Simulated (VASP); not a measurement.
Input of a VASP 6.6.1 run:

File INCAR:

```
SYSTEM = InAs
PREC     = Accurate       ! precision mode
ENCUT    = 400            ! plane-wave cutoff, eV
EDIFF    = 1E-6           ! SCF threshold, eV
ISMEAR   = 0              ! smearing method
SIGMA    = 0.05           ! smearing width, eV
LREAL    = .False.        ! projectors in reciprocal space
LASPH    = .True.         ! aspherical terms in the spheres
NELM     = 120            ! most SCF steps
ALGO     = Normal         ! electronic algorithm
ISIF     = 2              ! what is computed and relaxed
LWAVE    = .False.        ! write WAVECAR
LCHARG   = .False.        ! write CHGCAR
LDIPOL   = .True.       
IDIPOL   = 3            
DIPOL    = 0.5 0.5 0.398
GGA      = PE             ! functional
IVDW     = 12             ! dispersion correction
NBANDS   = 26             ! bands
GGA_COMPAT= .False.      
NELMDL   = -8
```

File KPOINTS:

```
Automatic mesh
0
Gamma
  6 6 1
  0 0 0
```

File POSCAR:

```
InAs
1.0
    4.3353547912      0.0000000000      0.0000000000
   -2.1676773956      3.7545273836      0.0000000000
    0.0000000000      0.0000000000     18.8390652132
In As
2 2
Direct
    0.3333333333      0.6666666667      0.2744049425
    1.5555555556     -0.5555555556      0.5562412516
    0.6666666667      0.3333333333      0.2388653550
    1.2222222222     -0.2222222222      0.5207016641
```

Potentials or basis: VASP PAW PBE potentials, release 64 (In_d, As).

Launch:

```console
$ cat potpaw_PBE.64/In_d/POTCAR potpaw_PBE.64/As/POTCAR > POTCAR
$ mpirun -np 1 vasp_std > vasp.out
```

Problem. Estimate the largest force.

Solution. 0.121 eV/Å.

Problem. What does it give for the dispersion energy per atom?

Solution. -0.161 eV.

Problem. What does it give for the band gap on the k mesh?

Solution. 0.08 eV.

Forces on the atoms (eV/Å):
```
In  -0.007  0.004  0.121
In   0.002 -0.001 -0.047
As   0.000  0.000 -0.014
As   0.006 -0.003 -0.060
```

Caveat: the cell differs from its parent crystal (layers slid over each other); semilocal functionals underestimate gaps, and a narrow one can read as zero; spin-orbit coupling is left out, which moves the levels of the heavy elements.

The PBE+D3(BJ) single point behind this (4 atoms in its input) needed 2.8 min of wall time on one MPI rank of Intel Xeon (Emerald Rapids). The host was shared, so the time is rough.
